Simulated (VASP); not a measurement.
Input of a VASP 6.6.1 run:

The input POSCAR:

```
Ru
1.0
    2.7522248302      0.0000000000      0.0000000000
   -1.3761124151      2.3834966199      0.0000000000
    0.0000000000      0.0000000000      4.3380830997
Ru
2
Direct
    0.3333333333      0.6666666667      0.2500000000
    0.6666666667      0.3333333333      0.7500000000
```

INCAR.step1

```
SYSTEM = Ru
PREC = Accurate
ENCUT = 520
ISMEAR = -1
SIGMA = 0.05
LREAL = .False.
LASPH = .True.
NELM = 80
NBANDS = 21
GGA = PE
ALGO = Normal
EDIFF = 1E-4
LWAVE = .True.
LCHARG = .False.
```

Contents of INCAR.step2:

```
SYSTEM = Ru
PREC = Accurate
ENCUT = 520
EDIFF = 1E-8
ISMEAR = -1
SIGMA = 0.05
LREAL = .False.
LASPH = .True.
NELM = 80
ALGO = Normal
ISIF = 2
LWAVE = .False.
LCHARG = .False.
METAGGA = R2SCAN
LMIXTAU = .True.
LEFG = .True.
NBANDS = 21
ISTART = 1
```

Contents of KPOINTS:

```
Automatic mesh
0
Gamma
  14 14 8
  0 0 0
```

Potentials or basis: VASP PAW PBE potentials, release 64 (Ru_pv).

The run is started by

```console
$ cat potpaw_PBE.64/Ru_pv/POTCAR > POTCAR
$ cp INCAR.step1 INCAR
$ mpirun -np 1 vasp_std > vasp.out
$ cp INCAR.step2 INCAR
$ mpirun -np 1 vasp_std > vasp.out
```

**Question.** Predict the band gap on the k mesh.

**Answer.** Zero (bands 14 and 15 overlap by 3.04 eV).

**Question.** What does it give for the pressure?

**Answer.** -14.6 GPa.

Stress tensor (GPa, compression positive):
```
-14.17   0.00   0.00
  0.00 -14.17   0.00
  0.00   0.00 -15.38
```

Caveat: the cell stands under tension; without QUAD_EFG the Cq values of the log hold for a quadrupole moment of 1 mb, not for the nuclei; the PAW data sets were made with another functional, which shifts forces and pressure a little.

Timing: the VASP run behind this (2 atoms in its input) took 3.5 min of wall time on one MPI rank of Intel Xeon 8481C. The host was shared, so the time is rough.
